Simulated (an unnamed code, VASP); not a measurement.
**Two plane-wave programs on Hf2CrWO6**

```
O Hf Cr W
1.0
     0.00000    5.10486    0.00000
     5.10486    0.00000    0.00000
     2.55243    2.55243   -3.95693
O Hf Cr W
6 2 1 1
Direct
  0.22610 0.22610 0.54780
  0.77390 0.77390 0.45220
  0.28720 0.20700 0.00000
  0.20700 0.71280 0.00000
  0.71280 0.79300 0.00000
  0.79300 0.28720 0.00000
  0.75000 0.25000 0.50000
  0.25000 0.75000 0.50000
  0.50000 0.50000 0.00000
  0.00000 0.00000 0.00000
```

Alike in both runs: task single point; functional r2SCAN; k mesh 5 × 5 × 5; occupations fermi-dirac, width 0.0509 eV; no spin polarisation.

```csv
,VASP,unnamed code
version,VASP 6.6.1,unnamed code
potentials or method,"VASP PAW PBE potentials, release 64 (O, Hf_pv, Cr_pv, W_sv), cutoff 520 eV",PAW plane waves
valence electrons in the cell,82,116
```

The unnamed code gave:

* gap on the k mesh at the Fermi level (eV): none
* rms of the force components (eV/Å): 2.682

Which values does VASP return?

gap on the k mesh at the Fermi level (eV): none; rms of the force components (eV/Å): 2.830.

VASP's potentials were made for PBE, not for r2SCAN. A gap of «none» marks a metal or a gap that the smearing closes. VASP's potentials hold 82 valence electrons a cell and the unnamed code's 116, so a difference there can come from the potentials and not from the codes.

Spin-orbit coupling is off throughout.

Time and hardware:

|  | VASP | unnamed code |
| --- | --- | --- |
| wall time | not given | 27 s |
| run on | 1 core | 1 thread |
| processor | Intel Xeon Platinum 8259CL (Skylake/Cascade Lake) | Arm Neoverse V2 |
| launch command | `mpirun -np 1 vasp_std > vasp.out` | `dft run input.yaml --threads 1 --pin off --max-ram 2560MiB --backend cpu --events-out ev --progress --plain --runs-dir out` |

Each time is that of a single run on a host shared with other jobs, which can slow it. A time includes anything else that the run computed. The unnamed code was a development build.
